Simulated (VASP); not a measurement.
# Hf3N2 in VASP: further runs, part 2 of 2

VASP 6.6.1.

**5. Relaxation of shape and atoms at fixed volume, PBEsol (14.43 Å³/atom)**

This run uses another cell than the first one, of 14.43 Å³/atom.

File INCAR:

```
PREC = Accurate ; ENCUT = 600
EDIFF = 1E-6 ; ISMEAR = 0
SIGMA = 0.1 ; LREAL = False
LASPH = True ; NELM = 80
ALGO = Normal ; ISIF = 4
LWAVE = False ; LCHARG = False
GGA = PS ; IBRION = 2
NSW = 50 ; EDIFFG = -0.01
```

File KPOINTS:

```
Automatic mesh
0
Gamma
  12 12 12
```

File POSCAR:

```
Hf3N2
1.0
    1.6280168417      0.9399359620      7.8591081640
   -1.6280168417      0.9399359620      7.8591081640
    0.0000000000     -1.8798719235      7.8591081641
Hf N
3 2
Direct
    0.7785818432      0.7785818432      0.7785818432
    0.2214181568      0.2214181568      0.2214181568
    0.0000000000      0.0000000000      0.0000000000
    0.6113754922      0.6113754922      0.6113754922
    0.3886245078      0.3886245078      0.3886245078
```

Potentials or basis: VASP PAW PBE potentials, release 64 (Hf_pv, N).

The run is started by

```sh
$ cat potpaw_PBE.64/Hf_pv/POTCAR potpaw_PBE.64/N/POTCAR > POTCAR
$ mpirun -np 1 vasp_std > vasp.out
```

OUTCAR:

```text
PREC = Accurate
   ENCUT = 600
   EDIFF = 1E-6
   ISMEAR = 0
   LREAL = False
   LASPH = True
   NELM = 80
   ISIF = 4
   GGA = PS
   IBRION = 2
   NSW = 50
   EDIFFG = -0.01

 ion  position               nearest neighbor table
   1  0.779  0.779  0.779-   5 2.31   5 2.31   5 2.31   2 3.19   2 3.19   2 3.19   3 3.24   3 3.24
                             3 3.24
   2  0.221  0.221  0.221-   4 2.31   4 2.31   4 2.31   1 3.19   1 3.19   1 3.19   3 3.24   3 3.24
                             3 3.24
   3  0.000  0.000  0.000-   4 2.29   4 2.29   5 2.29   5 2.29   4 2.29   5 2.29   2 3.24   1 3.24
                             2 3.24   1 3.24   2 3.24   1 3.24
   4  0.611  0.611  0.611-   3 2.29   3 2.29   3 2.29   2 2.31   2 2.31   2 2.31
   5  0.389  0.389  0.389-   3 2.29   3 2.29   3 2.29   1 2.31   1 2.31   1 2.31

  LATTYP: Found a trigonal (rhomboedric) cell.
[... 348 lines left out ...]

 Free energy of the ion-electron system (eV)
  ---------------------------------------------------
  ext. energy  EPLUGINS =         0.00000000
  ---------------------------------------------------
  free energy    TOTEN  =       -56.64402055 eV

  energy without entropy =      -56.63614762  energy(sigma->0) =      -56.64008409

 E-fermi :   6.1558     XC(G=0): -12.1491

 val. band max:        6.1542645375   @ k =  -0.4167   0.5000   0.2500
 cond. band min:       6.1562934425   @ k =   0.2500   0.2500   0.0833
 fundamental gap:      0.0020289051
 Fermi energy:         6.1557584503

 k-point     1 :       0.0000    0.0000    0.0000
  band No.  band energies     occupation
      1     -25.3627      2.00000
      2     -24.9310      2.00000
      3     -24.9310      2.00000
      4     -24.6368      2.00000
      5     -24.2202      2.00000
      6     -24.1500      2.00000
[... 637 lines left out ...]
     23       9.1279      0.00000
     24       9.5978      0.00000

 [... further k-points ...]
[... 5 lines left out ...]
  --------------------------------------------------------------------------------------
  -------------------------------------------------------------------------------------
  Total       -5.7783493     -5.7783493     -5.7570013      0.0000000      0.0000000      0.0000000
  in kB     -128.3017852   -128.3017852   -127.8277761      0.0000000      0.0000000      0.0000000
  external PRESSURE =    -128.1437822 kB  Pullay stress =       0.0000000 kB
[... 20 lines left out ...]
  FREE ENERGIE OF THE ION-ELECTRON SYSTEM (eV)
  ---------------------------------------------------
  free  energy   TOTEN  =       -56.6440205539 eV

  energy  without entropy=      -56.6361476216  energy(sigma->0) =      -56.64008409

 reached required accuracy - stopping structural energy minimisation
```

OSZICAR:

```text
N       E                     dE             d eps       ncg     rms          rms(c)
DAV:   1     0.195793476781E+03    0.19579E+03   -0.24435E+04  9096   0.182E+03
DAV:   2    -0.475099299501E+02   -0.24330E+03   -0.24008E+03 10816   0.407E+02
DAV:   3    -0.623787994728E+02   -0.14869E+02   -0.14739E+02 12008   0.802E+01
DAV:   4    -0.625671683212E+02   -0.18837E+00   -0.18811E+00 11448   0.100E+01
[... 32 lines left out ...]
DAV:   1    -0.566440589278E+02   -0.86538E-04   -0.17134E-02  9120   0.903E-01    0.112E-01
DAV:   2    -0.566440382060E+02    0.20722E-04   -0.37879E-04 12096   0.110E-01    0.794E-02
DAV:   3    -0.566440259019E+02    0.12304E-04   -0.22405E-05 12160   0.269E-02    0.460E-02
DAV:   4    -0.566440209091E+02    0.49929E-05   -0.17062E-05 11920   0.216E-02    0.171E-02
DAV:   5    -0.566440205539E+02    0.35519E-06   -0.27644E-06  8376   0.849E-03
   5 F= -.56644021E+02 E0= -.56640084E+02  d E =-.481172E-04
```

CONTCAR:

```text
Hf3N2
   1.00000000000000
     1.6277975545905219    0.9398093565353338    7.8612257704041744
    -1.6277975545905219    0.9398093565353338    7.8612257704041744
     0.0000000000000000   -1.8796187125204904    7.8612257704981987
  Hf              N
     3     2
Direct
     0.7779079543473094    0.7779079543473094    0.7779079543473064
     0.2220920456526905    0.2220920456526905    0.2220920456526936
     0.0000000000000000    0.0000000000000000    0.0000000000000000
     0.6116644782398191    0.6116644782398191    0.6116644782398201
     0.3883355217601811    0.3883355217601811    0.3883355217601800

  0.00000000E+00  0.00000000E+00  0.00000000E+00
  0.00000000E+00  0.00000000E+00  0.00000000E+00
  0.00000000E+00  0.00000000E+00  0.00000000E+00
  0.00000000E+00  0.00000000E+00  0.00000000E+00
  0.00000000E+00  0.00000000E+00  0.00000000E+00
```

Run time: 2.5 h. Hardware: 1 thread of Intel Xeon 8259CL, shared host; peak memory 0.99 GiB.

Results:

| Property | Result |
| --- | --- |
| Free energy | -56.6440 eV |
| Energy gained by relaxing | 0.7 meV/atom |
| Ionic steps | 5 |
| Pressure after relaxing | -12.8 GPa |
| Largest force after relaxing | 0.005 eV/Å |
| Band gap on the k mesh | zero (bands 20 and 21 overlap by 1.06 eV) |

Forces in eV/Å, atoms in the order of the input:
```
Hf   0.000  0.000  0.003
Hf   0.000  0.000 -0.003
Hf   0.000  0.000  0.000
N    0.000  0.000  0.005
N    0.000  0.000 -0.005
```

Step by step:
```csv
step,energy change (eV),largest force (eV/Å),pressure (GPa),volume (Å³)
1,0.0000,0.1976,-13.18,72.16
2,-0.0030,0.0743,-12.98,72.16
3,-0.0035,0.0211,-12.83,72.16
4,-0.0035,0.0206,-12.82,72.16
5,-0.0036,0.0048,-12.81,72.16
```

Final structure:
```xyz
5
Lattice="1.6278 0.9398 7.8612 -1.6278 0.9398 7.8612 0.0000 -1.8796 7.8612" Properties=species:S:1:pos:R:3 pbc="T T T"
Hf    0.0000    0.0000   18.3459
Hf    0.0000    0.0000    5.2377
Hf    0.0000    0.0000    0.0000
N     0.0000    0.0000   14.4253
N     0.0000    0.0000    9.1584
```

Caveat: the PAW data sets were made with another functional, which shifts forces and pressure a little; spin-orbit coupling is left out, which moves the levels of the heavy elements.

**6. Summary**

```tsv
task	cell	cutoff (eV)	smearing	gap on the mesh (eV)	pressure (GPa)	largest force (eV/Å)
relaxation of shape and atoms at fixed volume	relaxed from a = 7.602 Å, angles 23.2°, 5 atoms, atomic positions A	600	gaussian 0.1 eV	none	35.2	-
single point	a = 7.526, b = 7.526, c = 7.450 Å, angles 24.6, 24.6, 24.5°, 5 atoms, atomic positions B	520	gaussian 0.1 eV	none	14.6	0.08
single point	a = 7.871 Å, angles 23.2°, 5 atoms, atomic positions C	520	fermi-dirac 0.15 eV	none	3.6	0.08
relaxation of shape and atoms at fixed volume	relaxed from a = 8.081 Å, angles 23.2°, 5 atoms, atomic positions D	600	gaussian 0.1 eV	none	-12.8	-
```

Alike in all rows: level PBEsol; potentials or basis VASP PAW PBE potentials, release 64 (Hf_pv, N); no spin polarisation; k mesh 12 × 12 × 12.

Caveats: the PAW data sets were made with another functional, which shifts forces and pressure a little; spin-orbit coupling is left out, which moves the levels of the heavy elements; the cell stands under pressure (at least some runs).

Total energies depend on the potentials used, so only differences within one code and one set of settings carry meaning.
